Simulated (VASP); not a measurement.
# N (P6_3/mmc) in VASP: single point with HSE06

Aim: the single point of N with HSE06.

Program: VASP 6.6.1. These are calculated values, not measurements. Logs are shortened: lines on timing, memory, paths and dates and some standing lists are left out, and cuts for length are marked.

### Step 1. The cell of the first run

It takes space group P6_3/mmc (No. 194, hexagonal). The conventional cell has a = 3.579 Å, b = 3.579 Å, c = 7.641 Å, α = 90.00°, β = 90.00°, γ = 120.00°. Within 1.5 Å of N (site symmetry 3m) lie 1 N at 1.09 Å.

### Step 2. Single point, HSE06

The input, POSCAR:

```
N
1.0
    3.5792593765      0.0000000000      0.0000000000
   -1.7896296883      3.0997295467      0.0000000000
    0.0000000000      0.0000000000      7.6409886428
N
4
Direct
    0.3333333333      0.6666666667      0.3215760740
    0.3333333333      0.6666666667      0.1784239260
    0.6666666667      0.3333333333      0.8215760740
    0.6666666667      0.3333333333      0.6784239260
```

The input, INCAR.step1:

```
SYSTEM = N
  ALGO = Normal
  EDIFF = 1E-5
  ENCUT = 520
  GGA = PE
  GGA_COMPAT = .FALSE.
  ISIF = 2
  ISMEAR = 0
  LASPH = .TRUE.
  LREAL = .FALSE.
  LWAVE = .TRUE.
  NBANDS = 18
  NELM = 120
  PREC = Accurate
  SIGMA = 0.01
```

The input, INCAR.step2:

```
SYSTEM = N
  ALGO = Normal
  EDIFF = 1E-6
  ENCUT = 520
  GGA = PE
  GGA_COMPAT = .FALSE.
  HFSCREEN = 0.2079
  ISIF = 2
  ISMEAR = 0
  ISTART = 1
  LASPH = .TRUE.
  LCHARG = .TRUE.
  LELF = .TRUE.
  LHFCALC = .TRUE.
  LREAL = .FALSE.
  LVHAR = .TRUE.
  LWAVE = .FALSE.
  NBANDS = 18
  NELM = 120
  PREC = Accurate
  PRECFOCK = Normal
  SIGMA = 0.01
```

The input, KPOINTS:

```
k-points
0
G
  6 6 2
  0 0 0
```

Potentials or basis: VASP PAW PBE potentials, release 64 (N).

Run with:

```bash
cat potpaw_PBE.64/N/POTCAR > POTCAR
cp INCAR.step1 INCAR
mpirun -np 1 vasp_std > vasp.out
cp INCAR.step2 INCAR
mpirun -np 1 vasp_std > vasp.out
```

OUTCAR:

```text
SYSTEM = N
   EDIFF = 1E-6
   ENCUT = 520
   GGA = PE
   HFSCREEN = 0.2079
   ISIF = 2
   ISMEAR = 0
   ISTART = 1
   LASPH = .TRUE.
   LHFCALC = .TRUE.
   LREAL = .FALSE.
   NELM = 120
   PREC = Accurate
   PRECFOCK = Normal

 ion  position               nearest neighbor table
   1  0.333  0.667  0.322-   2 1.09
   2  0.333  0.667  0.178-   1 1.09
   3  0.667  0.333  0.822-   4 1.09
   4  0.667  0.333  0.678-   3 1.09

  LATTYP: Found a hexagonal cell.
 ALAT       =     3.5792593765
 C/A-ratio  =     2.1347960120

  Lattice vectors:

 A1 = (   3.5792593765,   0.0000000000,   0.0000000000)
 A2 = (  -1.7896296883,   3.0997295467,   0.0000000000)
 A3 = (   0.0000000000,   0.0000000000,   7.6409886428)

Analysis of symmetry for initial positions (statically):
=====================================================================
 Subroutine PRICEL returns:
 Original cell was already a primitive cell.

 Routine SETGRP: Setting up the symmetry group for a
 hexagonal supercell.

 Subroutine GETGRP returns: Found 24 space group operations
 (whereof 12 operations were pure point group operations)
 out of a pool of 24 trial point group operations.

The static configuration has the point symmetry D_3d.
 The point group associated with its full space group is D_6h.

Analysis of symmetry for dynamics (positions and initial velocities):
=====================================================================
 Subroutine PRICEL returns:
 Original cell was already a primitive cell.

 Routine SETGRP: Setting up the symmetry group for a
 hexagonal supercell.

 Subroutine GETGRP returns: Found 24 space group operations
 (whereof 12 operations were pure point group operations)
 out of a pool of 24 trial point group operations.

The dynamic configuration has the point symmetry D_3d.
 The point group associated with its full space group is D_6h.

 Subroutine INISYM returns: Found 24 space group operations
 (whereof 12 operations are pure point group operations),
 and found     1 'primitive' translations

----------------------------------------------------------------------------------------

                                     Primitive cell

  volume of cell :      84.7748

  direct lattice vectors                    reciprocal lattice vectors
     3.579259377  0.000000000  0.000000000     0.279387408  0.161304395  0.000000000
    -1.789629688  3.099729547  0.000000000     0.000000000  0.322608791  0.000000000
     0.000000000  0.000000000  7.640988643     0.000000000  0.000000000  0.130873117

  length of vectors
     3.579259377  3.579259376  7.640988643     0.322608791  0.322608791  0.130873117

  position of ions in fractional coordinates (direct lattice)
     0.333333333  0.666666667  0.321576074
     0.333333333  0.666666667  0.178423926
     0.666666667  0.333333333  0.821576074
     0.666666667  0.333333333  0.678423926

  ion indices of the primitive-cell ions
   primitive index   ion index
                 1           1
                 2           2
                 3           3
                 4           4

----------------------------------------------------------------------------------------

 KPOINTS: k-points

Automatic generation of k-mesh.
 Grid dimensions read from file:
 generate k-points for:    6    6    2

 Generating k-lattice:

  Cartesian coordinates                     Fractional coordinates (reciprocal lattice)
     0.046564568  0.026884066  0.000000000     0.166666667  0.000000000  0.000000000
     0.000000000  0.053768132  0.000000000     0.000000000  0.166666667  0.000000000
     0.000000000  0.000000000  0.065436558     0.000000000  0.000000000  0.500000000

  Length of vectors
     0.053768132  0.053768132  0.065436558

  Shift w.r.t. Gamma in fractional coordinates (k-lattice)
     0.000000000  0.000000000  0.000000000

 Subroutine IBZKPT returns following result:
 ===========================================

 Found     14 irreducible k-points:

 Following reciprocal coordinates:
            Coordinates               Weight
  0.000000  0.000000  0.000000      1.000000
  0.166667  0.000000  0.000000      6.000000
  0.333333  0.000000  0.000000      6.000000
  0.500000  0.000000  0.000000      3.000000
  0.166667  0.166667  0.000000      6.000000
  0.333333  0.166667  0.000000     12.000000
  0.333333  0.333333  0.000000      2.000000
  0.000000  0.000000  0.500000      1.000000
  0.166667  0.000000  0.500000      6.000000
  0.333333  0.000000  0.500000      6.000000
  0.500000  0.000000  0.500000      3.000000
  0.166667  0.166667  0.500000      6.000000
  0.333333  0.166667  0.500000     12.000000
  0.333333  0.333333  0.500000      2.000000
   k-points           NKPTS =     14   k-points in BZ     NKDIM =     72   number of bands    NBANDS=     18
   number of dos      NEDOS =    301   number of ions     NIONS =      4
   total plane-waves  NPLWV =  47040
   dimension x,y,z NGX =    28 NGY =   28 NGZ =   60
   dimension x,y,z NGXF=    56 NGYF=   56 NGZF=  120
   ions per type =               4
   NGX,Y,Z   is equivalent  to a cutoff of  13.01, 13.01, 13.05 a.u.
   NGXF,Y,Z  is equivalent  to a cutoff of  26.01, 26.01, 26.11 a.u.
 SYSTEM =  N
   PREC   = accura    normal or accurate (medium, high low for compatibility)
   ISTART =      1    job   : 0-new  1-cont  2-samecut
   ICHARG =      0    charge: 1-file 2-atom 10-const
   ISPIN  =      1    spin polarized calculation?
   LNONCOLLINEAR =      F non collinear calculations
   LSORBIT =      F    spin-orbit coupling
   LASPH  =      T    aspherical Exc in radial PAW
   ENCUT  =  520.0 eV  38.22 Ry    6.18 a.u.   6.66  6.66 14.21*2*pi/ulx,y,z
   NELM   =    120;   NELMIN=  2; NELMDL=  0     # of ELM steps
   EDIFF  = 0.1E-05   stopping-criterion for ELM
   LREAL  =      F    real-space projection
   EDIFFG = 0.1E-04   stopping-criterion for IOM
   NSW    =      0    number of steps for IOM
   IBRION =     -1    ionic relax: 0-MD 1-quasi-New 2-CG
   NFREE  =      0    steps in history (QN), initial steepest desc. (CG)
   ISIF   =      2    stress and relaxation
   ISYM   =      3    0-nonsym 1-usesym 2-fastsym
   POTIM  = 0.5000    time-step for ionic-motion
   TEBEG  =    0.0;   TEEND  =   0.0 temperature during run
   PSTRESS=    0.0 pullay stress
   NELECT =      20.0000    total number of electrons
   NUPDOWN=      -1.0000    fix difference up-down
   EMIN   =  10.00;   EMAX   =-10.00  energy-range for DOS
   EFERMI =   0.00;   METHOD = LEGACY
   ISMEAR =     0;   SIGMA  =   0.01  broadening in eV -4-tet -1-fermi 0-gaus
   EFERMI_NEDOS =   21; number of points for ismear=-14 and -15
   IALGO  =     38    algorithm
   IMIX   =      1    mixing-type and parameters
     AMIX     =   0.40;   BMIX     =  1.00
     AMIX_MAG =   1.60;   BMIX_MAG =  1.00
  volume/ion in A,a.u.               =      21.19       143.02
  Fermi-wavevector in a.u.,A,eV,Ry     =   1.011570  1.911590 13.922489  1.023274
  Thomas-Fermi vector in A             =   2.144628
   LORBIT       =      0    0 simple, 1 ext, 2 COOP (PROOUT), +10 PAW based schemes
   GGA     = PE    functional components
   LHFCALC =     T    Hartree Fock is set to
   PRECFOCK=normal    Normal, Fast or Accurate (Low or Medium for compatibility)
   ENCUT4O =  -1.0   cutoff for four orbital integrals eV
   NKREDX  =     1    reduce k-point grid by
   NKREDY  =     1    reduce k-point grid by
   NKREDZ  =     1    reduce k-point grid by
   AEXX    =    0.2500 exact exchange contribution
   HFSCREEN=    0.2079 screening length (either q_TF or 0.3 A-1)
   HFSCREENC=   0.2079 screening length for correlation (either q_TF or 0.3 A-1)
   ENCUTFOCK=  -1.0 apply spherical cutoff to Coloumb kernel
   IVDW    =     0    specifies the selected vdW correction
   LEPSILON=     F    determine dielectric tensor
   LRPA    =     F    only Hartree local field effects (RPA)
 non-spin polarized calculation
 Gauss-broadening in eV      SIGMA  =   0.01
  energy-cutoff  :      520.00
  volume of cell :       84.77
 maximum number of plane-waves:      2321
 NGX is ok and might be reduce to    28

 number of electron      19.9999996 magnetization

 Free energy of the ion-electron system (eV)
  ---------------------------------------------------
  ext. energy  EPLUGINS =         0.00000000
  ---------------------------------------------------
  free energy    TOTEN  =       -40.84354281 eV

  energy without entropy =      -40.84354281  energy(sigma->0) =      -40.84354281

 E-fermi :  -7.6325     XC(G=0):  -5.5943

 val. band max:       -7.6844071396   @ k =   0.1667   0.1667   0.0000
 cond. band min:       1.6210791793   @ k =   0.5000   0.0000   0.0000
 fundamental gap:      9.3054863189
 Fermi energy:        -7.6325279120

 k-point     1 :       0.0000    0.0000    0.0000
  band No.  band energies     occupation
      1     -27.6999      2.00000
      2     -27.6790      2.00000
      3     -12.0666      2.00000
      4     -11.2704      2.00000
      5      -8.9092      2.00000
      6      -8.8203      2.00000
[... 10 lines left out ...]
     17       6.8396      0.00000
     18      10.5924      0.00000

 k-point     2 :       0.1667    0.0000    0.0000
  band No.  band energies     occupation
      1     -27.6800      2.00000
      2     -27.6619      2.00000
      3     -11.9621      2.00000
      4     -11.2567      2.00000
      5      -9.2273      2.00000
      6      -9.0490      2.00000
[... 10 lines left out ...]
     17       7.6106      0.00000
     18      10.9469      0.00000

 k-point     3 :       0.3333    0.0000    0.0000
  band No.  band energies     occupation
      1     -27.6396      2.00000
      2     -27.6282      2.00000
      3     -11.7176      2.00000
      4     -11.2584      2.00000
      5      -9.5711      2.00000
      6      -9.4417      2.00000
[... 10 lines left out ...]
     17       9.0970      0.00000
     18       9.1459      0.00000

 k-point     4 :       0.5000    0.0000    0.0000
  band No.  band energies     occupation
      1     -27.6183      2.00000
      2     -27.6122      2.00000
      3     -11.5487      2.00000
      4     -11.3024      2.00000
      5      -9.7079      2.00000
      6      -9.6239      2.00000
[... 10 lines left out ...]
     17       8.2762      0.00000
     18       9.4116      0.00000

 k-point     5 :       0.1667    0.1667    0.0000
  band No.  band energies     occupation
      1     -27.6499      2.00000
      2     -27.6365      2.00000
      3     -11.7862      2.00000
      4     -11.2516      2.00000
      5      -9.4650      2.00000
      6      -9.3086      2.00000
[... 10 lines left out ...]
     17       8.6911      0.00000
     18       9.7423      0.00000

 k-point     6 :       0.3333    0.1667    0.0000
  band No.  band energies     occupation
      1     -27.6186      2.00000
      2     -27.6123      2.00000
      3     -11.5558      2.00000
      4     -11.2955      2.00000
      5      -9.6166      2.00000
      6      -9.5204      2.00000
[... 97 lines left out ...]
 k-point    11 :       0.5000    0.0000    0.5000
  band No.  band energies     occupation
      1     -27.6152      2.00000
      2     -27.6152      2.00000
      3     -11.4413      2.00000
      4     -11.4413      2.00000
      5      -9.6303      2.00000
      6      -9.6303      2.00000
[... 10 lines left out ...]
     17       8.1249      0.00000
     18       8.1249      0.00000

 k-point    12 :       0.1667    0.1667    0.5000
  band No.  band energies     occupation
      1     -27.6432      2.00000
      2     -27.6432      2.00000
      3     -11.5533      2.00000
      4     -11.5533      2.00000
      5      -9.3368      2.00000
      6      -9.3368      2.00000
[... 10 lines left out ...]
     17       9.9348      0.00000
     18       9.9348      0.00000

 k-point    13 :       0.3333    0.1667    0.5000
  band No.  band energies     occupation
      1     -27.6154      2.00000
      2     -27.6154      2.00000
      3     -11.4416      2.00000
      4     -11.4416      2.00000
      5      -9.5336      2.00000
      6      -9.5336      2.00000
[... 10 lines left out ...]
     17       8.7400      0.00000
     18       8.7400      0.00000

 k-point    14 :       0.3333    0.3333    0.5000
  band No.  band energies     occupation
      1     -27.6061      2.00000
      2     -27.6061      2.00000
      3     -11.4033      2.00000
      4     -11.4033      2.00000
      5      -9.3866      2.00000
      6      -9.3866      2.00000
[... 10 lines left out ...]
     17       8.3080      0.00000
     18       8.3080      0.00000

------------------------ aborting loop because EDIFF is reached ----------------------------------------

  FORCE on cell =-STRESS in cart. coord.  units (eV):
  Direction    XX          YY          ZZ          XY          YZ          ZX
  --------------------------------------------------------------------------------------
  -------------------------------------------------------------------------------------
  Total        0.3292820      0.3292820      3.3702954     -0.0000000      0.0000000      0.0000000
  in kB        6.2231748      6.2231748     63.6959789     -0.0000000      0.0000000      0.0000000
  external PRESSURE =      25.3807761 kB  Pullay stress =       0.0000000 kB

 VOLUME and BASIS-vectors are now :
 -----------------------------------------------------------------------------
  energy-cutoff  :      520.00
  volume of cell :       84.77
      direct lattice vectors                 reciprocal lattice vectors
     3.579259377  0.000000000  0.000000000     0.279387408  0.161304395  0.000000000
    -1.789629688  3.099729547  0.000000000     0.000000000  0.322608791  0.000000000
     0.000000000  0.000000000  7.640988643     0.000000000  0.000000000  0.130873117

 POSITION                                       TOTAL-FORCE (eV/Angst)
 -----------------------------------------------------------------------------------
     -0.00000      2.06649      2.45716        -0.000000      0.000000      1.498752
     -0.00000      2.06649      1.36334        -0.000000      0.000000     -1.498752
      1.78963      1.03324      6.27765         0.000000     -0.000000      1.498752
      1.78963      1.03324      5.18383         0.000000     -0.000000     -1.498752
 -----------------------------------------------------------------------------------
    total drift:                                0.000000     -0.000000     -0.000000

  FREE ENERGIE OF THE ION-ELECTRON SYSTEM (eV)
  ---------------------------------------------------
  free  energy   TOTEN  =       -40.8435428095 eV

  energy  without entropy=      -40.8435428095  energy(sigma->0) =      -40.84354281
```

It took 16 min on 1 thread of Intel Xeon Platinum 8124M at 3.00GHz (Skylake/Cascade Lake), shared host; peak memory 0.31 GiB.

What came out:

```yaml
Free_energy: -40.8435 eV
Pressure: 2.5 GPa
Largest_force: 1.499 eV/Å
Band_gap_on_the_k_mesh: 9.31 eV (least direct gap 9.36 eV)
```

Forces in eV/Å, atoms in the order of the input:
```
N    0.000  0.000  1.499
N    0.000  0.000 -1.499
N    0.000  0.000  1.499
N    0.000  0.000 -1.499
```

Caveat: the standard files for N, O and F lose accuracy on very short bonds; the stress differs along the axes, from 1 to 6 GPa; this functional lacks dispersion, which holds the molecules together, so the pressure and a relaxed volume are unreliable; the PAW data sets were made with another functional, which shifts forces and pressure a little. A k mesh can miss the band edges.
